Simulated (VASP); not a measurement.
# Ge (I4_1/amd) in VASP: further runs

The runs below take Ge through single point, with r2SCAN.

All numbers are computed with VASP 6.6.1; they aren't measurements. Logs are shortened: lines on timing, memory, paths and dates and some standing lists are left out, and cuts for length are marked.

### 1 The cell of the first run

The structure is tetragonal, space group I4_1/amd (No. 141). The conventional cell has a = 4.359 Å, b = 4.359 Å, c = 4.809 Å, α = 90.00°, β = 90.00°, γ = 90.00°. Ge (site symmetry -4m2) has 4 Ge at 2.49 Å within 3.3 Å.

### 2 Single point, r2SCAN

The input, POSCAR:

```
Ge
1.0
    0.0000000000      3.0825117962      2.4043592010
    3.0825117962      0.0000000000      2.4043592010
    3.0825117962      3.0825117962      0.0000000000
Ge
2
Direct
    0.5000000000      0.5000000000      0.5000000000
    0.7500000000      0.7500000000      0.7500000000
```

The input, INCAR.step1:

```
PREC     = Accurate       # precision mode
ENCUT    = 520            # plane-wave cutoff, eV
ISMEAR   = 0              # smearing method
SIGMA    = 0.03           # smearing width, eV
LREAL    = F              # projectors in reciprocal space
LASPH    = T              # aspherical terms in the spheres
NELM     = 80             # most SCF steps
NBANDS   = 21             # bands
GGA      = PE             # functional
ALGO     = Normal         # electronic algorithm
EDIFF    = 1E-4           # SCF threshold, eV
LWAVE    = T              # write WAVECAR
LCHARG   = F              # write CHGCAR
```

The input, INCAR.step2:

```
PREC     = Accurate       # precision mode
ENCUT    = 520            # plane-wave cutoff, eV
EDIFF    = 1E-6           # SCF threshold, eV
ISMEAR   = 0              # smearing method
SIGMA    = 0.03           # smearing width, eV
LREAL    = F              # projectors in reciprocal space
LASPH    = T              # aspherical terms in the spheres
NELM     = 80             # most SCF steps
ALGO     = Normal         # electronic algorithm
ISIF     = 2              # what is computed and relaxed
LWAVE    = F              # write WAVECAR
LCHARG   = F              # write CHGCAR
METAGGA  = R2SCAN         # meta-GGA
LMIXTAU  = T            
NBANDS   = 21             # bands
ISTART   = 1
```

The input, KPOINTS:

```
Automatic mesh
0
Gamma
  12 12 12
```

Potentials or basis: VASP PAW PBE potentials, release 64 (Ge_d).

Started as:

```sh
$ cat potpaw_PBE.64/Ge_d/POTCAR > POTCAR
$ cp INCAR.step1 INCAR
$ mpirun -np 1 vasp_std > vasp.out
$ cp INCAR.step2 INCAR
$ mpirun -np 1 vasp_std > vasp.out
```

OUTCAR:

```text
PREC = Accurate
   ENCUT = 520
   EDIFF = 1E-6
   ISMEAR = 0
   LREAL = F
   LASPH = T
   NELM = 80
   ISIF = 2
   METAGGA = R2SCAN
   ISTART = 1

 ion  position               nearest neighbor table
   1  0.500  0.500  0.500-   2 2.49   2 2.49   2 2.49   2 2.49
   2  0.750  0.750  0.750-   1 2.49   1 2.49   1 2.49   1 2.49

  LATTYP: Found a body centered tetragonal cell.
 ALAT       =     4.3593299884
 C/A-ratio  =     1.1030865786

  Lattice vectors:

 A1 = (   0.0000000000,  -3.0825117962,  -2.4043592010)
 A2 = (   0.0000000000,   3.0825117962,  -2.4043592010)
 A3 = (   3.0825117962,   0.0000000000,   2.4043592010)

Analysis of symmetry for initial positions (statically):
=====================================================================
 Subroutine PRICEL returns:
 Original cell was already a primitive cell.

 Routine SETGRP: Setting up the symmetry group for a
 body centered tetragonal supercell.

 Subroutine GETGRP returns: Found 16 space group operations
 (whereof  8 operations were pure point group operations)
 out of a pool of 16 trial point group operations.

The static configuration has the point symmetry D_2d.
 The point group associated with its full space group is D_4h.

Analysis of symmetry for dynamics (positions and initial velocities):
=====================================================================
 Subroutine PRICEL returns:
 Original cell was already a primitive cell.

 Routine SETGRP: Setting up the symmetry group for a
 body centered tetragonal supercell.

 Subroutine GETGRP returns: Found 16 space group operations
 (whereof  8 operations were pure point group operations)
 out of a pool of 16 trial point group operations.

The dynamic configuration has the point symmetry D_2d.
 The point group associated with its full space group is D_4h.

 Subroutine INISYM returns: Found 16 space group operations
 (whereof  8 operations are pure point group operations),
 and found     1 'primitive' translations

----------------------------------------------------------------------------------------

                                     Primitive cell

  volume of cell :      45.6919

  direct lattice vectors                    reciprocal lattice vectors
     0.000000000  3.082511796  2.404359201    -0.162205381  0.162205381  0.207955617
     3.082511796  0.000000000  2.404359201     0.162205381 -0.162205381  0.207955617
     3.082511796  3.082511796  0.000000000     0.162205381  0.162205381 -0.207955617

  length of vectors
     3.909325024  3.909325024  4.359329988     0.309623497  0.309623497  0.309623497

  position of ions in fractional coordinates (direct lattice)
     0.500000000  0.500000000  0.500000000
     0.750000000  0.750000000  0.750000000

  ion indices of the primitive-cell ions
   primitive index   ion index
                 1           1
                 2           2

----------------------------------------------------------------------------------------

 KPOINTS: Automatic mesh

Automatic generation of k-mesh.
 Grid dimensions read from file:
 generate k-points for:   12   12   12

 Generating k-lattice:

  Cartesian coordinates                     Fractional coordinates (reciprocal lattice)
    -0.013517115  0.013517115  0.017329635     0.083333333  0.000000000  0.000000000
     0.013517115 -0.013517115  0.017329635     0.000000000  0.083333333  0.000000000
     0.013517115  0.013517115 -0.017329635    -0.000000000 -0.000000000  0.083333333

  Length of vectors
     0.025801958  0.025801958  0.025801958

  Shift w.r.t. Gamma in fractional coordinates (k-lattice)
     0.000000000  0.000000000  0.000000000

 Subroutine IBZKPT returns following result:
 ===========================================

 Found    163 irreducible k-points:

 Following reciprocal coordinates:
            Coordinates               Weight
  0.000000  0.000000  0.000000      1.000000
  0.083333  0.000000  0.000000      8.000000
  0.166667  0.000000  0.000000      8.000000
  0.250000  0.000000  0.000000      8.000000
  0.333333  0.000000  0.000000      8.000000
[... 47 lines left out ...]
  band No.  band energies     occupation
      1     -20.8222      2.00000
      2     -20.7566      2.00000
      3     -20.7566      2.00000
      4     -20.7560      2.00000
      5     -20.7282      2.00000
      6     -20.5934      2.00000
[... 13 lines left out ...]
     20      12.4074      0.00000
     21      14.5993      0.00000

 k-point     2 :       0.0833    0.0000    0.0000
  band No.  band energies     occupation
      1     -20.8223      2.00000
      2     -20.7644      2.00000
      3     -20.7631      2.00000
      4     -20.7452      2.00000
      5     -20.7206      2.00000
      6     -20.6067      2.00000
[... 13 lines left out ...]
     20      12.4825      0.00000
     21      13.7922      0.00000

 k-point     3 :       0.1667    0.0000    0.0000
  band No.  band energies     occupation
      1     -20.8228      2.00000
      2     -20.7730      2.00000
      3     -20.7690      2.00000
      4     -20.7327      2.00000
      5     -20.7074      2.00000
      6     -20.6209      2.00000
[... 13 lines left out ...]
     20      12.8539      0.00000
     21      14.1185      0.00000

 k-point     4 :       0.2500    0.0000    0.0000
  band No.  band energies     occupation
      1     -20.8245      2.00000
      2     -20.7797      2.00000
      3     -20.7702      2.00000
      4     -20.7212      2.00000
      5     -20.6958      2.00000
      6     -20.6323      2.00000
[... 13 lines left out ...]
     20      13.4458      0.00000
     21      15.3785      0.00000

 k-point     5 :       0.3333    0.0000    0.0000
  band No.  band energies     occupation
      1     -20.8272      2.00000
      2     -20.7826      2.00000
      3     -20.7690      2.00000
      4     -20.7129      2.00000
      5     -20.6876      2.00000
      6     -20.6403      2.00000
[... 13 lines left out ...]
     20      14.9012      0.00000
     21      16.0026      0.00000
[... 382 lines left out ...]
     20      15.1487      0.00000
     21      16.3318      0.00000

 k-point    22 :       0.4167    0.1667    0.0000
  band No.  band energies     occupation
      1     -20.8115      2.00000
      2     -20.7650      2.00000
      3     -20.7595      2.00000
      4     -20.7022      2.00000
      5     -20.6902      2.00000
      6     -20.6369      2.00000
[... 13 lines left out ...]
     20      16.5584      0.00000
     21      16.9273      0.00000

 k-point    23 :       0.5000    0.1667    0.0000
  band No.  band energies     occupation
      1     -20.8228      2.00000
      2     -20.7679      2.00000
      3     -20.7604      2.00000
      4     -20.6926      2.00000
      5     -20.6843      2.00000
      6     -20.6441      2.00000
[... 13 lines left out ...]
     20      17.0517      0.00000
     21      17.6182      0.00000

 k-point    24 :      -0.4167    0.1667    0.0000
  band No.  band energies     occupation
      1     -20.8318      2.00000
      2     -20.7718      2.00000
      3     -20.7663      2.00000
      4     -20.6858      2.00000
      5     -20.6810      2.00000
      6     -20.6480      2.00000
[... 13 lines left out ...]
     20      15.7265      0.00000
     21      16.4833      0.00000

 [... further k-points ...]
[... 5 lines left out ...]
  --------------------------------------------------------------------------------------
  -------------------------------------------------------------------------------------
  Total       -1.2310663     -1.2310663      1.6305125      0.0000000      0.0000000      0.0000000
  in kB      -43.1671305    -43.1671305     57.1736455      0.0000000      0.0000000      0.0000000
  external PRESSURE =      -9.7202052 kB  Pullay stress =       0.0000000 kB

 VOLUME and BASIS-vectors are now :
 -----------------------------------------------------------------------------
  energy-cutoff  :      520.00
  volume of cell :       45.69
      direct lattice vectors                 reciprocal lattice vectors
     0.000000000  3.082511796  2.404359201    -0.162205381  0.162205381  0.207955617
     3.082511796  0.000000000  2.404359201     0.162205381 -0.162205381  0.207955617
     3.082511796  3.082511796  0.000000000     0.162205381  0.162205381 -0.207955617

 POSITION                                       TOTAL-FORCE (eV/Angst)
 -----------------------------------------------------------------------------------
      3.08251      3.08251      2.40436         0.000000      0.000000      0.000000
      4.62377      4.62377      3.60654        -0.000000     -0.000000      0.000000
 -----------------------------------------------------------------------------------
    total drift:                                0.000000     -0.000000     -0.000000

  FREE ENERGIE OF THE ION-ELECTRON SYSTEM (eV)
  ---------------------------------------------------
  free  energy   TOTEN  =       -27.4225786046 eV

  energy  without entropy=      -27.4223994754  energy(sigma->0) =      -27.42248904
```

It took 6.9 min on 1 thread of Intel Xeon Platinum 8259CL at 2.50GHz (Skylake/Cascade Lake), shared host; peak memory 0.26 GiB.

What came out:

* Free energy: -27.4226 eV
* Pressure: -1.0 GPa
* Band gap on the k mesh: zero (bands 14 and 15 overlap by 1.23 eV)

Stress tensor (GPa, compression positive):
```
-4.32  0.00  0.00
 0.00 -4.32  0.00
 0.00  0.00  5.72
```

Caveat: the stress differs along the axes, from -4 to 6 GPa; the PAW data sets were made with another functional, which shifts forces and pressure a little.

### 3 Single point, r2SCAN

The input, POSCAR:

```
Ge
1.0
    0.0000000000      2.5998911401      3.3798584821
    2.5998911401      0.0000000000      3.3798584821
    2.5998911401      2.5998911401      0.0000000000
Ge
2
Direct
    0.5000000000      0.5000000000      0.5000000000
    0.7500000000      0.7500000000      0.7500000000
```

The input, INCAR.step1:

```
ALGO     = Normal         # electronic algorithm
EDIFF    = 1E-4           # SCF threshold, eV
ENCUT    = 520            # plane-wave cutoff, eV
GGA      = PE             # functional
ISMEAR   = 0              # smearing method
LASPH    = T              # aspherical terms in the spheres
LCHARG   = F              # write CHGCAR
LREAL    = F              # projectors in reciprocal space
LWAVE    = T              # write WAVECAR
NBANDS   = 21             # bands
NELM     = 80             # most SCF steps
PREC     = Accurate       # precision mode
SIGMA    = 0.03           # smearing width, eV
```

The input, INCAR.step2:

```
ALGO     = Normal         # electronic algorithm
EDIFF    = 1E-6           # SCF threshold, eV
ENCUT    = 520            # plane-wave cutoff, eV
ISIF     = 2              # what is computed and relaxed
ISMEAR   = 0              # smearing method
ISTART   = 1            
LASPH    = T              # aspherical terms in the spheres
LCHARG   = F              # write CHGCAR
LMIXTAU  = T            
LREAL    = F              # projectors in reciprocal space
LWAVE    = F              # write WAVECAR
METAGGA  = R2SCAN         # meta-GGA
NBANDS   = 21             # bands
NELM     = 80             # most SCF steps
PREC     = Accurate       # precision mode
SIGMA    = 0.03           # smearing width, eV
```

The input, KPOINTS:

```
k-points
0
Gamma
  12 12 12
```

Potentials or basis: VASP PAW PBE potentials, release 64 (Ge_d).

Started as:

```sh
$ cat potpaw_PBE.64/Ge_d/POTCAR > POTCAR
$ cp INCAR.step1 INCAR
$ mpirun -np 1 vasp_std > vasp.out
$ cp INCAR.step2 INCAR
$ mpirun -np 1 vasp_std > vasp.out
```

Wall time 5.2 min (1 thread of Intel Xeon Platinum 8259CL at 2.50GHz (Skylake/Cascade Lake), shared host); peak memory 0.26 GiB.

The run converged. Its results:

* Free energy: -27.1381 eV
* Pressure: 0.7 GPa
* Band gap on the k mesh: zero (bands 14 and 15 overlap by 0.87 eV)

Stress tensor (GPa, compression positive):
```
  8.16   0.00   0.00
  0.00   8.16   0.00
  0.00   0.00 -14.30
```

Levels at points of the mesh, in eV from the Fermi level:
| k point | band 11 | band 12 | band 13 | band 14 | band 15 | band 16 | band 17 | band 18 |
| --- | --- | --- | --- | --- | --- | --- | --- | --- |
| (0.00, 0.00, 0.00) | -13.34 | -1.97 | -0.86 | 0.75 | 0.75 | 2.41 | 2.41 | 3.74 |
| (0.50, 0.00, 0.00) | -11.10 | -7.96 | -2.87 | -0.92 | -0.11 | 4.49 | 4.66 | 7.96 |
| (0.50, 0.50, 0.00) | -10.18 | -10.18 | -1.88 | -1.88 | 2.50 | 2.50 | 9.14 | 9.14 |
| (0.50, 0.00, 0.50) | -8.79 | -8.79 | -3.73 | -3.73 | 0.15 | 0.15 | 7.42 | 7.42 |

Caveat: the stress differs along the axes, from -14 to 8 GPa; the PAW data sets were made with another functional, which shifts forces and pressure a little.

### 4 Single point, r2SCAN

The input, POSCAR:

```
Ge
1.0
    0.0000000000      2.9174740759      2.6840761498
    2.9174740759      0.0000000000      2.6840761498
    2.9174740759      2.9174740759      0.0000000000
Ge
2
Direct
    0.5000000000      0.5000000000      0.5000000000
    0.7500000000      0.7500000000      0.7500000000
```

The input, INCAR.step1:

```
  PREC = Accurate
  ENCUT = 520
  ISMEAR = 0
  SIGMA = 0.03
  LREAL = F
  LASPH = T
  NELM = 60
  NBANDS = 21
  GGA = PE
  ALGO = Normal
  EDIFF = 1E-4
  LWAVE = T
  LCHARG = F
```

The input, INCAR.step2:

```
  PREC = Accurate
  ENCUT = 520
  EDIFF = 1E-7
  ISMEAR = 0
  SIGMA = 0.03
  LREAL = F
  LASPH = T
  NELM = 60
  ALGO = Normal
  ISIF = 2
  LWAVE = F
  LCHARG = F
  METAGGA = R2SCAN
  LMIXTAU = T
  NBANDS = 21
  ISTART = 1
```

The input, KPOINTS:

```
regular mesh
0
Gamma
  12 12 12
```

Started as:

```sh
$ cat potpaw_PBE.64/Ge_d/POTCAR > POTCAR
$ cp INCAR.step1 INCAR
$ mpirun -np 1 vasp_std > vasp.out
$ cp INCAR.step2 INCAR
$ mpirun -np 1 vasp_std > vasp.out
```

Run time: 8.8 min. Hardware: 1 thread of Intel Xeon Platinum 8259CL at 2.50GHz (Skylake/Cascade Lake), shared host; peak memory 0.26 GiB.

The run converged. Its results:

```
Free energy            : -27.6958 eV
Pressure               : 0.0 GPa
Band gap on the k mesh : zero (filled and empty bands touch)
```

Stress tensor (GPa, compression positive):
```
-1.94  0.00  0.00
 0.00 -1.94  0.00
 0.00  0.00  3.86
```

Levels at points of the mesh, in eV from the Fermi level:
| k point | band 11 | band 12 | band 13 | band 14 | band 15 | band 16 | band 17 | band 18 |
| --- | --- | --- | --- | --- | --- | --- | --- | --- |
| (0.00, 0.00, 0.00) | -13.47 | -0.45 | -0.45 | 0.01 | 0.17 | 2.20 | 2.65 | 2.65 |
| (0.50, 0.00, 0.00) | -11.29 | -8.06 | -2.07 | -1.35 | 0.04 | 3.50 | 4.14 | 7.50 |
| (0.50, 0.50, 0.00) | -9.14 | -9.14 | -3.81 | -3.81 | 0.30 | 0.30 | 9.80 | 9.80 |
| (0.50, 0.00, 0.50) | -9.55 | -9.55 | -3.21 | -3.21 | 0.99 | 0.99 | 9.38 | 9.38 |

Caveat: the stress differs along the axes, from -2 to 4 GPa; semilocal functionals underestimate gaps, and a narrow one can read as zero; the PAW data sets were made with another functional, which shifts forces and pressure a little.

### 5 Single point, r2SCAN

The input, POSCAR:

```
Ge
1.0
    0.0000000000      2.7487720092      3.0236492101
    2.7487720092      0.0000000000      3.0236492101
    2.7487720092      2.7487720092      0.0000000000
Ge
2
Direct
    0.5000000000      0.5000000000      0.5000000000
    0.7500000000      0.7500000000      0.7500000000
```

The input, INCAR.step1:

```
SYSTEM = Ge
PREC = Accurate
ENCUT = 520
ISMEAR = 0
SIGMA = 0.03
LREAL = .FALSE.
LASPH = .TRUE.
NELM = 60
NBANDS = 21
GGA = PE
ALGO = Normal
EDIFF = 1E-4
LWAVE = .TRUE.
LCHARG = .FALSE.
```

The input, INCAR.step2:

```
SYSTEM = Ge
PREC = Accurate
ENCUT = 520
EDIFF = 1E-6
ISMEAR = 0
SIGMA = 0.03
LREAL = .FALSE.
LASPH = .TRUE.
NELM = 60
ALGO = Normal
ISIF = 2
LWAVE = .FALSE.
LCHARG = .FALSE.
METAGGA = R2SCAN
LMIXTAU = .TRUE.
NBANDS = 21
ISTART = 1
```

The input, KPOINTS:

```
regular mesh
0
G
  12 12 12
  0 0 0
```

Started as:

```sh
$ cat potpaw_PBE.64/Ge_d/POTCAR > POTCAR
$ cp INCAR.step1 INCAR
$ mpirun -np 1 vasp_std > vasp.out
$ cp INCAR.step2 INCAR
$ mpirun -np 1 vasp_std > vasp.out
```

It took 6.6 min on 1 thread of Intel Xeon Platinum 8259CL at 2.50GHz (Skylake/Cascade Lake), shared host; peak memory 0.25 GiB.

Results (log left out):

| Property | Result |
| --- | --- |
| Free energy | -27.6665 eV |
| Pressure | 0.1 GPa |
| Band gap on the k mesh | zero (bands 14 and 15 overlap by 0.06 eV) |

Stress tensor (GPa, compression positive):
```
 3.09  0.00  0.00
 0.00  3.09  0.00
 0.00  0.00 -5.83
```

Levels at points of the mesh, in eV from the Fermi level:
| k point | band 10 | band 11 | band 12 | band 13 | band 14 | band 15 | band 16 | band 17 | band 18 | band 19 |
| --- | --- | --- | --- | --- | --- | --- | --- | --- | --- | --- |
| (0.00, 0.00, 0.00) | -25.42 | -13.44 | -0.79 | -0.01 | 0.07 | 0.07 | 2.37 | 2.37 | 2.88 | 6.86 |
| (0.50, 0.00, 0.00) | -25.40 | -11.26 | -8.03 | -2.14 | -1.20 | 0.01 | 3.71 | 4.07 | 7.53 | 10.58 |
| (0.50, 0.50, 0.00) | -25.38 | -9.71 | -9.71 | -2.92 | -2.92 | 1.34 | 1.34 | 9.68 | 9.68 | 11.63 |
| (0.50, 0.00, 0.50) | -25.41 | -9.22 | -9.22 | -3.60 | -3.60 | 0.51 | 0.51 | 9.31 | 9.31 | 11.36 |

Caveat: the stress differs along the axes, from -6 to 3 GPa; semilocal functionals underestimate gaps, and a narrow one can read as zero; the PAW data sets were made with another functional, which shifts forces and pressure a little.

### 6 Summary

```csv
cell,gap on the mesh (eV),pressure (GPa)
"a = 3.909, b = 3.909, c = 4.359 Å, angles 56.1, 56.1, 67.8°, 2 atoms",none,-1.0
"a = 4.264, b = 4.264, c = 3.677 Å, angles 64.5, 64.5, 51.1°, 2 atoms",none,0.7
"a = 3.964, b = 3.964, c = 4.126 Å, angles 58.6, 58.6, 62.7°, 2 atoms",none,0.0
"a = 4.086, b = 4.086, c = 3.887 Å, angles 61.6, 61.6, 56.8°, 2 atoms",none,0.1
```

Alike in all rows: task single point; level r2SCAN; potentials or basis VASP PAW PBE potentials, release 64 (Ge_d); no spin polarisation; k mesh 12 × 12 × 12; cutoff (eV) 520; smearing gaussian 0.03 eV.

Caveats: the PAW data sets were made with another functional, which shifts forces and pressure a little; semilocal functionals underestimate gaps, and a narrow one can read as zero (at least some runs); the stress differs along the axes, from -4 to 6 GPa (at least some runs); the stress differs along the axes, from -14 to 8 GPa (at least some runs); the stress differs along the axes, from -2 to 4 GPa (at least some runs); the stress differs along the axes, from -6 to 3 GPa (at least some runs).

Total energies depend on the potentials used, so only differences within one code and one set of settings carry meaning.
